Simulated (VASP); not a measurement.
Input of a VASP 6.6.1 run:

The input INCAR:

```
ALGO = Normal
EDIFF = 1E-6
ENCUT = 400
GGA = PE
GGA_COMPAT = F
ISIF = 2
ISMEAR = 1
LASPH = T
LCHARG = T
LELF = T
LREAL = Auto
LVHAR = T
LWAVE = F
NBANDS = 180
NELM = 120
PREC = Accurate
SIGMA = 0.1
```

The input KPOINTS:

```
k-points
0
Gamma
  1 1 1
```

POSCAR

```
Ir
1.0
    0.0000000000      5.8050291800      5.8050291800
    5.8050291800      0.0000000000      5.8050291800
    7.7400389100      7.7400389100      0.0000000000
Ir
35
Direct
   -0.0179790655      0.0224370965     -0.0121769414
    0.0289451603     -0.0430949599      0.2444816521
    0.0414510406     -0.0209619101      0.4774676901
   -0.0149920004      0.0194872405      0.7227145839
    0.0069757617      0.3050474761      0.0208551277
    0.0190872426      0.3203579073      0.2711774481
    0.0688453904      0.3381275854      0.5009519390
   -0.0375482178      0.3789247964      0.7692239754
   -0.0424930681      0.6284849545      0.0280857115
   -0.0172291124      0.6674366967      0.2421253332
   -0.0475034649      0.6892223753      0.5210606881
   -0.0075046996      0.6873538231      0.7454917304
    0.3150101306     -0.0062230523     -0.0255689929
    0.3369708298      0.0101476665      0.2141872307
    0.3450170426     -0.0104381904      0.4863947125
    0.3687769576      0.0153401468      0.7046592483
    0.3064252469      0.3617443487     -0.0012105236
    0.3664736962      0.2823247652      0.2420046620
    0.3969280651      0.3493140064      0.4831372353
    0.3057464390      0.3303461431      0.7543095155
    0.3324829110      0.6342546929      0.0396155631
    0.3377814201      0.6628211299      0.2702955404
    0.3423463411      0.6571936818      0.5271040039
    0.2743217907      0.7117871197      0.7899501632
    0.6890653563     -0.0289005438      0.0099281801
    0.6872923247     -0.0111620455      0.2593370684
    0.6998723648      0.0574538886      0.4787054100
    0.6378503682      0.0466133746      0.7617618036
    0.6471718545      0.3241402311     -0.0191079789
    0.6617027892      0.3449274651      0.2165330200
    0.6949675660      0.3402590993      0.7194595615
    0.6361756996      0.7013832961     -0.0027448828
    0.6716515764      0.5812036245      0.2972261544
    0.6803603182      0.6506366089      0.4938917678
    0.6231929053      0.6599334614      0.7657480885
```

Potentials or basis: VASP PAW PBE potentials, release 64 (Ir).

Run with:

```sh
$ cat potpaw_PBE.64/Ir/POTCAR > POTCAR
$ mpirun -np 1 vasp_gam > vasp.out
```

Q: What does it give for the pressure?

A: 14.3 GPa.

Q: What does it give for the band gap on the k mesh?

A: Zero (an odd number of electrons rules out a gap without spin polarisation).

Q: What does it give for the largest force?

A: 0.048 eV/Å.

Forces on the atoms (eV/Å):
```
Ir  -0.029  0.003  0.006
Ir   0.015 -0.010  0.005
Ir   0.025 -0.011  0.011
Ir   0.011  0.010  0.005
Ir   0.008 -0.024 -0.012
Ir   0.017  0.011 -0.044
Ir  -0.003  0.008  0.006
Ir  -0.032  0.025  0.018
Ir   0.009 -0.009  0.012
Ir  -0.013  0.014  0.015
Ir  -0.007 -0.014 -0.017
Ir   0.024  0.001 -0.004
Ir   0.001  0.008 -0.007
Ir  -0.036  0.023  0.001
Ir   0.004  0.014 -0.009
Ir   0.009 -0.007 -0.011
Ir  -0.041 -0.015  0.010
Ir   0.043 -0.003 -0.002
Ir   0.017 -0.006 -0.003
Ir   0.002  0.003  0.024
Ir   0.022 -0.013 -0.007
Ir  -0.004 -0.009  0.000
Ir  -0.010  0.014 -0.006
Ir  -0.009  0.008 -0.009
Ir   0.013 -0.007 -0.007
Ir  -0.003  0.005 -0.014
Ir  -0.006  0.022  0.004
Ir  -0.030 -0.009  0.015
Ir  -0.005  0.017 -0.019
Ir  -0.005  0.005  0.024
Ir  -0.004 -0.038 -0.003
Ir  -0.017  0.009  0.001
Ir   0.012  0.001 -0.015
Ir   0.017  0.005  0.003
Ir   0.004 -0.032  0.029
```

Caveat: the k points lie up to 0.94 Å⁻¹ apart, too coarse for converged energies and pressures of a metal; spin-orbit coupling is left out, which moves the levels of the heavy elements.

The PBE single point behind this (35 atoms in its input) took 11 min (wall time) on one MPI rank of Intel Xeon 8481C. The host was shared, so the time is rough.
